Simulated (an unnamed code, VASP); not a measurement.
# One calculation of TiTe, two programs

INCAR

```
SYSTEM = TiTe
ALGO = Normal
EDIFF = 1E-6
ENCUT = 500
GGA = CA
GGA_COMPAT = .FALSE.
ISIF = 2
ISMEAR = 0
ISPIN = 2
LASPH = .TRUE.
LCHARG = .FALSE.
LDAU = .TRUE.
LDAUJ = 0 0
LDAUL = 2 -1
LDAUPRINT = 1
LDAUTYPE = 2
LDAUU = 7 0
LMAXMIX = 4
LORBIT = 11
LREAL = .FALSE.
LWAVE = .FALSE.
MAGMOM = 1.89 -0.04
NBANDS = 20
NELM = 200
PREC = Accurate
SIGMA = 0.05
```

KPOINTS

```
k-points
0
G
  5 5 5
  0 0 0
```

The input POSCAR:

```
TiTe
1.0
    0.0000000000      3.3105989600      3.3105989600
    3.3105989600      0.0000000000      3.3105989600
    3.3105989600      3.3105989600      0.0000000000
Ti Te
1 1
Direct
    0.0000000000      0.0000000000      0.0000000000
    0.2500000000      0.2500000000      0.2500000000
```

input.yaml

```yaml
crystal:
  lattice:
    - [0.0, 3.31059896, 3.31059896]
    - [3.31059896, 0.0, 3.31059896]
    - [3.31059896, 3.31059896, 0.0]
  atoms:
    - { symbol: Ti, position: [0.0, 0.0, 0.0] }
    - { symbol: Te, position: [0.25, 0.25, 0.25] }
hamiltonian:
  xc: lda
  pseudopotentials: { kind: paw }
  hubbard: { sites: [{ species: Ti, l: d, u_eff: 7.0 }] }
magnetization:
  spin_polarized: true
kpoints:
  mp_grid: { grid: [5, 5, 5] }
scf:
  occupations: { method: gaussian, width: 0.05 }
output:
  forces: true
  stress: true
  eigenvalues: true
```

Alike in both runs: task single point; functional LDA; k mesh 5 × 5 × 5; occupations gaussian, width 0.05 eV; collinear spin; Hubbard terms Ti d U = 7.0 eV.

```csv
,VASP,unnamed code
version,VASP 6.6.1,unnamed code
potentials or method,"VASP PAW LDA potentials, release 64 (Ti_sv, Te)",unnamed-code PAW
plane-wave cutoff (eV),500,420
valence electrons in the cell,18,28
```

|  | VASP | unnamed code | unnamed code less VASP |
| --- | --- | --- | --- |
| gap on the k mesh at the Fermi level (eV) | 2.33 | 2.47 | +0.141 |
| least direct gap on the mesh (eV) | 2.52 | 2.51 | -0.009 |
| pressure (GPa) | 0.0 | 0.8 | +0.83 |
| net moment per atom (μB) | 1.00 | 1.00 | 0.000 |
| size of the moment on the site where the two differ most (μB) | 1.74 | 1.72 | -0.022 |

LDA's correlation is that of Perdew and Zunger in VASP and of Perdew and Wang (1992) in the unnamed code. Site moments also hang on the region over which each program counts them. The programs project onto different local orbitals, so the same U acts differently, and such runs can settle in different states. VASP's potentials hold 18 valence electrons a cell and the unnamed code's 28, so a difference there can come from the potentials and not from the codes.

Neither program's run includes spin-orbit coupling. Noted on the unnamed code's run: the magnetic or orbital state may not be the lowest; odd divisions of the mesh miss points on the zone boundary, where band edges often lie, so the gap on the mesh can be too wide.

Time and hardware:

|  | VASP | unnamed code |
| --- | --- | --- |
| wall time | not given | 9.3 s |
| run on | 1 core | 2 threads |
| processor | Intel Xeon Platinum 8488C (Sapphire Rapids) | Arm Neoverse V1 |
| launch command | `mpirun -np 1 vasp_std > vasp.out` | `dft run input.yaml --threads 2 --pin off --max-ram 5632MiB --backend cpu --events-out ev --progress --plain --runs-dir out` |

Each time is that of a single run on a shared host, so it is rough. A run may also have computed things that aren't shown. The unnamed code was a development build. These times show the scale of the cost.
